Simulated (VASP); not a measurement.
A run of VASP 6.6.1:

File POSCAR:

```
Sc
1.0
   -1.6438156359      1.6438156359      2.3228287091
    1.6438156359     -1.6438156359      2.3228287091
    1.6438156359      1.6438156359     -2.3228287091
Sc
1
Direct
    0.0000000000      0.0000000000      0.0000000000
```

File INCAR.step1:

```
ALGO = Normal
EDIFF = 1E-4
ENCUT = 520
GGA = PE
ISMEAR = 0
LASPH = True
LCHARG = False
LREAL = False
LWAVE = True
NBANDS = 12
NELM = 100
PREC = Accurate
SIGMA = 0.1
```

Contents of INCAR.step2:

```
ALGO = Normal
EDIFF = 1E-7
ENCUT = 520
ISIF = 2
ISMEAR = 0
ISTART = 1
LASPH = True
LCHARG = False
LMIXTAU = True
LREAL = False
LWAVE = False
METAGGA = R2SCAN
NBANDS = 12
NELM = 100
PREC = Accurate
SIGMA = 0.1
```

File KPOINTS:

```
k-points
0
Gamma
  24 24 24
```

Potentials or basis: VASP PAW PBE potentials, release 64 (Sc_sv).

Launch:

```bash
$ cat potpaw_PBE.64/Sc_sv/POTCAR > POTCAR
$ cp INCAR.step1 INCAR
$ mpirun -np 1 vasp_std > vasp.out
$ cp INCAR.step2 INCAR
$ mpirun -np 1 vasp_std > vasp.out
```

Hardware: 1 thread of AMD EPYC 9R45 96-Core Processor (Zen 5) (shared host).

Problem. How long does it take, and how much memory?

Solution. It took 13 min on 1 thread of AMD EPYC 9R45 96-Core Processor (Zen 5), with other jobs on the host, peak memory 0.37 GiB. Counts: k points 1063.
